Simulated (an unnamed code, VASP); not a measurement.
# Two plane-wave programs on GaP

```
CELL_PARAMETERS angstrom
0.00000 2.75256 2.75256
2.75256 0.00000 2.75256
2.75256 2.75256 0.00000
ATOMIC_POSITIONS crystal
Ga 0.00000 0.00000 0.00000
P 0.75000 0.75000 0.75000
```

Alike in both runs: task single point; functional PBE; k mesh 8 × 8 × 8; occupations gaussian, width 0.02 eV; no spin polarisation.

```csv
,VASP,unnamed code
version,VASP 6.6.1,unnamed code
potentials or method,"VASP PAW PBE potentials, release 64 (Ga_d, P)","scalar-relativistic, plane waves, PAW"
plane-wave cutoff (eV),500,420
valence electrons in the cell,18,18
```

```tsv
	VASP	unnamed code	unnamed code less VASP
gap on the k mesh at the Fermi level (eV)	1.58	1.58	+0.003
pressure (GPa)	0.0	0.0	+0.08
```

The functional is the same, so the differences come from potentials, cutoffs and numerics.

How long it took:

- unnamed code: 0.65 s of wall time on 4 threads of an Arm Neoverse V1, started by `dft run input.yaml --threads 4 --pin off --max-ram 8192MiB --backend cpu --events-out ev --progress --plain --runs-dir out`.

Each time is that of a single run on a shared host, so it is rough. A time includes anything else that the run computed. The unnamed code was a development build.
